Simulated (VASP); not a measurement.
# Sr2Sc (Fd-3m) in VASP: single point with PBE

Aim: the single point of Sr2Sc with PBE.

All numbers are computed with VASP 6.6.1; they aren't measurements. Logs are shortened: lines on timing, memory, paths and dates and some standing lists are left out, and cuts for length are marked.

### Step 1. The cell of the first run

Symmetry: Fd-3m, No. 227, cubic system. The conventional cell has a = 10.066 Å, b = 10.066 Å, c = 10.066 Å, α = 90.00°, β = 90.00°, γ = 90.00°. Within 4.7 Å of Sr (site symmetry -3m) lie 6 Sr at 3.56 Å and 6 Sc at 4.17 Å. Within 5.5 Å of Sc (site symmetry -43m) lie 12 Sr at 4.17 Å and 4 Sc at 4.36 Å.

### Step 2. Single point, PBE

Input file INCAR:

```
ALGO = All
EDIFF = 1E-6
ENCUT = 500
GGA = PE
GGA_COMPAT = False
ISEARCH = 1
ISIF = 2
ISMEAR = 0
KPAR = 4
LASPH = True
LCHARG = False
LREAL = False
LWAVE = False
NBANDS = 40
NELM = 300
PREC = Accurate
SIGMA = 0.1
```

Input file KPOINTS:

```
k-points
0
Gamma
  8 8 8
```

Input file POSCAR:

```
Sr2Sc
1.0
    0.0000000000      5.0328421474      5.0328421474
    5.0328421474      0.0000000000      5.0328421474
    5.0328421474      5.0328421474      0.0000000000
Sr Sc
4 2
Direct
    0.1250000000      0.1250000000      0.1250000000
    0.6250000000      0.1250000000      0.1250000000
    0.1250000000      0.1250000000      0.6250000000
    0.1250000000      0.6250000000      0.1250000000
    0.5000000000      0.5000000000      0.5000000000
    0.7500000000      0.7500000000      0.7500000000
```

Potentials or basis: VASP PAW PBE potentials, release 64 (Sr_sv, Sc_sv).

The run is started by

```sh
> cat potpaw_PBE.64/Sr_sv/POTCAR potpaw_PBE.64/Sc_sv/POTCAR > POTCAR
> mpirun -np 4 vasp_std > vasp.out
```

OUTCAR:

```text
EDIFF = 1E-6
   ENCUT = 500
   GGA = PE
   ISIF = 2
   ISMEAR = 0
   LASPH = True
   LREAL = False
   NELM = 300
   PREC = Accurate

 ion  position               nearest neighbor table
   1  0.125  0.125  0.125-   2 3.56   3 3.56   4 3.56   3 3.56   4 3.56   2 3.56   6 4.17   5 4.17
                             6 4.17   5 4.17   6 4.17   5 4.17
   2  0.625  0.125  0.125-   1 3.56   3 3.56   4 3.56   1 3.56   3 3.56   4 3.56   5 4.17   6 4.17
                             5 4.17   5 4.17   6 4.17   6 4.17
   3  0.125  0.125  0.625-   1 3.56   1 3.56   2 3.56   4 3.56   4 3.56   2 3.56   6 4.17   5 4.17
                             6 4.17   5 4.17   6 4.17   5 4.17
   4  0.125  0.625  0.125-   1 3.56   3 3.56   1 3.56   2 3.56   3 3.56   2 3.56   5 4.17   6 4.17
                             5 4.17   6 4.17   6 4.17   5 4.17
   5  0.500  0.500  0.500-   1 4.17   3 4.17   4 4.17   1 4.17   2 4.17   3 4.17   1 4.17   2 4.17
                             4 4.17   2 4.17   3 4.17   4 4.17
   6  0.750  0.750  0.750-   2 4.17   3 4.17   4 4.17   1 4.17   2 4.17   4 4.17   1 4.17   2 4.17
                             3 4.17   1 4.17   3 4.17   4 4.17

  LATTYP: Found a face centered cubic cell.
 ALAT       =    10.0656842948

  Lattice vectors:

 A1 = (   0.0000000000,   5.0328421474,   5.0328421474)
 A2 = (   5.0328421474,   0.0000000000,   5.0328421474)
 A3 = (   5.0328421474,   5.0328421474,   0.0000000000)

Analysis of symmetry for initial positions (statically):
=====================================================================
 Subroutine PRICEL returns:
 Original cell was already a primitive cell.

 Routine SETGRP: Setting up the symmetry group for a
 face centered cubic supercell.

 Subroutine GETGRP returns: Found 48 space group operations
 (whereof 24 operations were pure point group operations)
 out of a pool of 48 trial point group operations.

The static configuration has the point symmetry T_d .
 The point group associated with its full space group is O_h .

Analysis of symmetry for dynamics (positions and initial velocities):
=====================================================================
 Subroutine PRICEL returns:
 Original cell was already a primitive cell.

 Routine SETGRP: Setting up the symmetry group for a
 face centered cubic supercell.

 Subroutine GETGRP returns: Found 48 space group operations
 (whereof 24 operations were pure point group operations)
[... 112 lines left out ...]
   LREAL  =      F    real-space projection
   EDIFFG = 0.1E-04   stopping-criterion for IOM
   NSW    =      0    number of steps for IOM
   IBRION =     -1    ionic relax: 0-MD 1-quasi-New 2-CG
   NFREE  =      0    steps in history (QN), initial steepest desc. (CG)
   ISIF   =      2    stress and relaxation
   ISYM   =      2    0-nonsym 1-usesym 2-fastsym
   POTIM  = 0.5000    time-step for ionic-motion
   TEBEG  =    0.0;   TEEND  =   0.0 temperature during run
   PSTRESS=    0.0 pullay stress
   NELECT =      62.0000    total number of electrons
   NUPDOWN=      -1.0000    fix difference up-down
   EMIN   =  10.00;   EMAX   =-10.00  energy-range for DOS
   EFERMI =   0.00;   METHOD = LEGACY
   ISMEAR =     0;   SIGMA  =   0.10  broadening in eV -4-tet -1-fermi 0-gaus
   EFERMI_NEDOS =   21; number of points for ismear=-14 and -15
   IALGO  =     58    algorithm
   IMIX   =      4    mixing-type and parameters
     AMIX     =   0.40;   BMIX     =  1.00
     AMIX_MAG =   1.60;   BMIX_MAG =  1.00
  volume/ion in A,a.u.               =      42.49       286.76
  Fermi-wavevector in a.u.,A,eV,Ry     =   1.021838  1.930994 14.206565  1.044153
  Thomas-Fermi vector in A             =   2.155485
   LORBIT       =      0    0 simple, 1 ext, 2 COOP (PROOUT), +10 PAW based schemes
   GGA     = PE    functional components
   LHFCALC =     F    Hartree Fock is set to
   AEXX    =    0.0000 exact exchange contribution
   IVDW    =     0    specifies the selected vdW correction
   LEPSILON=     F    determine dielectric tensor
   LRPA    =     F    only Hartree local field effects (RPA)
 non-spin polarized calculation
 Gauss-broadening in eV      SIGMA  =   0.10
  energy-cutoff  :      500.00
  volume of cell :      254.96
 maximum number of plane-waves:      6491
 NGX is ok and might be reduce to    54

 number of electron      62.0000006 magnetization

 Free energy of the ion-electron system (eV)
  ---------------------------------------------------
  ext. energy  EPLUGINS =         0.00000000
  ---------------------------------------------------
  free energy    TOTEN  =       -15.02865848 eV

  energy without entropy =      -14.93470791  energy(sigma->0) =      -14.98168319

 E-fermi :   2.0132     XC(G=0):  -8.0719

 val. band max:        2.0082604198   @ k =   0.5000   0.0000   0.0000
 cond. band min:       2.0237113181   @ k =  -0.3750   0.2500   0.1250
 fundamental gap:      0.0154508982
 Fermi energy:         2.0132111980

 k-point     1 :       0.0000    0.0000    0.0000
  band No.  band energies     occupation
      1     -49.0594      2.00000
      2     -49.0589      2.00000
      3     -34.0713      2.00000
      4     -33.9746      2.00000
      5     -33.9746      2.00000
      6     -33.9746      2.00000
[... 1021 lines left out ...]
     39       2.9251      0.00000
     40       3.1120      0.00000

 [... further k-points ...]

------------------------ aborting loop because EDIFF is reached ----------------------------------------

  FORCE on cell =-STRESS in cart. coord.  units (eV):
  Direction    XX          YY          ZZ          XY          YZ          ZX
  --------------------------------------------------------------------------------------
  -------------------------------------------------------------------------------------
  Total        0.0736798      0.0736798      0.0736798      0.0000000     -0.0000000      0.0000000
  in kB        0.4630084      0.4630084      0.4630084      0.0000000     -0.0000000      0.0000000
  external PRESSURE =       0.4630084 kB  Pullay stress =       0.0000000 kB

 VOLUME and BASIS-vectors are now :
 -----------------------------------------------------------------------------
  energy-cutoff  :      500.00
  volume of cell :      254.96
      direct lattice vectors                 reciprocal lattice vectors
     0.000000000  5.032842147  5.032842147    -0.099347443  0.099347443  0.099347443
     5.032842147  0.000000000  5.032842147     0.099347443 -0.099347443  0.099347443
     5.032842147  5.032842147  0.000000000     0.099347443  0.099347443 -0.099347443

 POSITION                                       TOTAL-FORCE (eV/Angst)
 -----------------------------------------------------------------------------------
      1.25821      1.25821      1.25821        -0.000000     -0.000000     -0.000000
      1.25821      3.77463      3.77463        -0.000000     -0.000000     -0.000000
      3.77463      3.77463      1.25821        -0.000000     -0.000000     -0.000000
      3.77463      1.25821      3.77463        -0.000000     -0.000000     -0.000000
      5.03284      5.03284      5.03284         0.000000      0.000000      0.000000
      7.54926      7.54926      7.54926        -0.000000     -0.000000     -0.000000
 -----------------------------------------------------------------------------------
    total drift:                                0.000000      0.000000      0.000000

  FREE ENERGIE OF THE ION-ELECTRON SYSTEM (eV)
  ---------------------------------------------------
  free  energy   TOTEN  =       -15.0286584753 eV

  energy  without entropy=      -14.9347076054  energy(sigma->0) =      -14.98168304
```

OSZICAR:

```text
N       E                     dE             d eps       ncg     rms           ort
DAV:   1     0.864442715684E+03    0.86444E+03   -0.27137E+04  1160   0.140E+03
DAV:   2     0.779169742165E+02   -0.78653E+03   -0.77446E+03  1160   0.493E+02
DAV:   3    -0.107150773847E+02   -0.88632E+02   -0.84973E+02  1160   0.166E+02
[... 47 lines left out ...]
CGA:  51    -0.150286537532E+02   -0.17159E-05   -0.18245E-05  1160   0.659E-05  -0.354E-06
CGA:  52    -0.150286550067E+02   -0.12535E-05   -0.12504E-05  1160   0.370E-05  -0.113E-06
CGA:  53    -0.150286564497E+02   -0.14430E-05   -0.15404E-05  1160   0.343E-05  -0.517E-06
CGA:  54    -0.150286579732E+02   -0.15235E-05   -0.16049E-05  1160   0.313E-05  -0.280E-06
CGA:  55    -0.150286584753E+02   -0.50207E-06   -0.51816E-06  1160   0.160E-05   0.161E-06
   1 F= -.15028658E+02 E0= -.14981683E+02  d E =-.939509E-01
```

It took 5.3 min on 4 MPI ranks of Intel Xeon Platinum 8375C at 2.90GHz (Ice Lake), shared host; peak memory 0.77 GiB.

Results:

| Quantity | Value |
| --- | --- |
| Free energy | -15.0287 eV |
| Pressure | 0.0 GPa |
| Band gap on the k mesh | zero (bands 31 and 32 overlap by 0.34 eV) |
